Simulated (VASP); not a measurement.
**RbBr: single point with LDA**

RbBr:

```
CELL_PARAMETERS angstrom
0.00000 3.47210 3.47210
3.47210 0.00000 3.47210
3.47210 3.47210 0.00000
ATOMIC_POSITIONS crystal
Rb 0.00000 0.00000 0.00000
Br 0.50000 0.50000 0.50000
```

- Program: VASP 6.6.1
- Task: single point
- Functional: LDA
- Potentials or basis: VASP PAW LDA potentials, release 64 (Rb_sv, Br)
- Cutoff: 500 eV
- k mesh: 7 × 7 × 7
- Occupations: fermi-dirac, width 0.05 eV
- Spin: no spin polarisation

| Item | Value |
| --- | --- |
| Pressure | -1.6 GPa |
| Band gap on the k mesh | 3.87 eV |

Levels at points of the mesh, in eV from the valence-band top:
```tsv
k point	band 5	band 6	band 7	band 8	band 9	band 10	band 11	band 12
(0.00, 0.00, 0.00)	-8.49	0.00	0.00	0.00	3.87	7.02	7.02	7.02
```

Run time: 35 s on 1 thread of Intel(R) Xeon(R) Platinum 8375C CPU @ 2.90GHz (Ice Lake), with other jobs on the host, peak memory 0.17 GiB.

Caveat: an odd mesh through Γ misses points on the zone boundary, where band edges can lie.
